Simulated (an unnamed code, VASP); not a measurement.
Two plane-wave programs on Be3Bi

INCAR

```
ALGO = Normal
EDIFF = 1E-7
EDIFFG = -0.01
ENCUT = 600
GGA = PE
GGA_COMPAT = F
IBRION = 2
ISIF = 3
ISMEAR = 0
LASPH = T
LCHARG = F
LREAL = F
LWAVE = F
NELM = 120
NELMIN = 4
NSW = 100
PREC = Accurate
SIGMA = 0.1
```

File KPOINTS:

```
k-points
0
Gamma
  6 6 10
```

POSCAR

```
Be3Bi
1.0
    6.2768455995      0.0000000000      0.0000000000
   -3.1384227997      5.4359077448      0.0000000000
    0.0000000000      0.0000000000      3.5670012798
Be Bi
6 2
Direct
    0.2087328044      0.1949322693      0.2500000000
    0.0138005351      0.2087328044      0.7500000000
    0.8050677307      0.0138005351      0.2500000000
    0.7912671956      0.8050677307      0.7500000000
    0.9861994649      0.7912671956      0.2500000000
    0.1949322693      0.9861994649      0.7500000000
    0.3333333333      0.6666666667      0.2500000000
    0.6666666667      0.3333333333      0.7500000000
```

Input for the unnamed code:

```yaml
crystal:
  lattice:
    - [6.2768455995, 0.0, 0.0]
    - [-3.1384227997, 5.4359077448, 0.0]
    - [0.0, 0.0, 3.5670012798]
  atoms:
    - { symbol: Be, position: [0.2087328044, 0.1949322693, 0.25] }
    - { symbol: Be, position: [0.0138005351, 0.2087328044, 0.75] }
    - { symbol: Be, position: [0.8050677307, 0.0138005351, 0.25] }
    - { symbol: Be, position: [0.7912671956, 0.8050677307, 0.75] }
    - { symbol: Be, position: [0.9861994649, 0.7912671956, 0.25] }
    - { symbol: Be, position: [0.1949322693, 0.9861994649, 0.75] }
    - { symbol: Bi, position: [0.3333333333, 0.6666666667, 0.25] }
    - { symbol: Bi, position: [0.6666666667, 0.3333333333, 0.75] }
basis:
  ecutwfc: 420
kpoints:
  mp_grid: { grid: [6, 6, 10] }
hamiltonian:
  xc: pbe
scf:
  occupations: { method: gaussian, width: 0.1 }
output:
  forces: true
  stress: true
  eigenvalues: true
relax:
  adjacent_minimum: "off"
  f_tol: 0.01
  max_steps: 80
  cell: { stress_tol: 0.05 }
```

Alike in both runs: task relaxation of cell and atoms; functional PBE; k mesh 6 × 6 × 10; occupations gaussian, width 0.1 eV; no spin polarisation.

|  | VASP | unnamed code |
| --- | --- | --- |
| version | VASP 6.6.1 | unnamed code |
| potentials or method | VASP PAW PBE potentials, release 64 (Be, Bi_d) | scalar-relativistic, plane waves, PAW |
| plane-wave cutoff (eV) | 600 | 420 |
| valence electrons in the cell | 42 | 42 |

|  | VASP | unnamed code | unnamed code less VASP |
| --- | --- | --- | --- |
| gap on the k mesh at the Fermi level, each at its own relaxed structure (eV) | none | none | - |
| relaxed volume (Å³/atom) | 15.17 | 15.15 | -0.017 |
| relaxed length of the cell vector where the two differ most in proportion (Å) | 6.256 | 6.254 | -0.0027 |

A gap of «none» marks a metal or a gap that the smearing closes.

Neither program's run includes spin-orbit coupling.

How long it took:

- unnamed code: 72 s of wall time on 1 thread of an Intel Xeon Platinum 8259CL (Skylake/Cascade Lake), started by `dft run input.yaml --threads 1 --pin off --max-ram 2560MiB --backend cpu --events-out ev --progress --plain --runs-dir out`.

Each run was timed once on a host shared with other jobs, which can slow it. The unnamed code's time covers its whole relaxation, of 5 steps. The unnamed code was a development build.
